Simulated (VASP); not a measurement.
Runs of VASP 6.6.1 on BeH2. The structure is that of space group Fm-3m (No. 225), or close to it. The cells are those of the table. 

```tsv
cell	gap on the mesh (eV)	pressure (GPa)
a = 3.028 Å, angles 60.0°, 3 atoms	none	-15.0
a = 2.801 Å, angles 60.0°, 3 atoms	none	-0.7
a = 2.795 Å, angles 60.0°, 3 atoms	none	0.0
a = 2.896 Å, angles 60.0°, 3 atoms	none	(a)
```

Alike in all rows: task single point; level PBE; potentials or basis VASP PAW PBE potentials, release 64 (Be, H); no spin polarisation; k mesh 8 × 8 × 8; cutoff (eV) 600; smearing gaussian 0.05 eV.

Q: Fill in the values left out.

A: (a) -8.4.

A gap of «none» marks levels without a gap at the run's occupations.

Cost: 4 timed runs behind this (PBE single point; inputs of 3 atoms) needed 5.3 to 8.1 s of wall time each, on one MPI rank of Intel Xeon Platinum 8488C (Sapphire Rapids). The hosts were shared with other jobs.
